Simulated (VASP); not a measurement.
Crystal: Ni.

```
Ni
1.0
     0.00000    1.77405    1.77405
     1.77405    0.00000    1.77405
     1.77405    1.77405    0.00000
Ni
1
Direct
  0.00000 0.00000 0.00000
```

Base run:

```yaml
Program: VASP 6.6.1
Functional: PBE
Potentials_or_basis: VASP PAW PBE potentials, release 64 (Ni)
Cutoff: 600 eV
k_mesh: 12 × 12 × 12
Occupations: gaussian, width 0.05 eV
Spin: collinear spin, ferromagnetic start
Starting_moments: "[2.0] μB"
```

Its results: pressure -4.4 GPa; net moment 0.69 μB per cell; site moments Ni +0.71 μB.

Task: The run is repeated on the same cell with these changes: occupations from gaussian, width 0.05 eV to fermi-dirac, width 0.15 eV. What comes out?

Result: Pressure -3.9 GPa; net moment 0.59 μB per cell; site moments Ni +0.60 μB.

Caveats: the cell stands under tension.

Timing: of two timed runs behind this (PBE single point), the shorter needed 20 s of wall time and the longer 39 s, on one MPI rank of Intel Xeon (Emerald Rapids) or Intel Xeon 8481C. The hosts were shared with other jobs, which can slow a run.
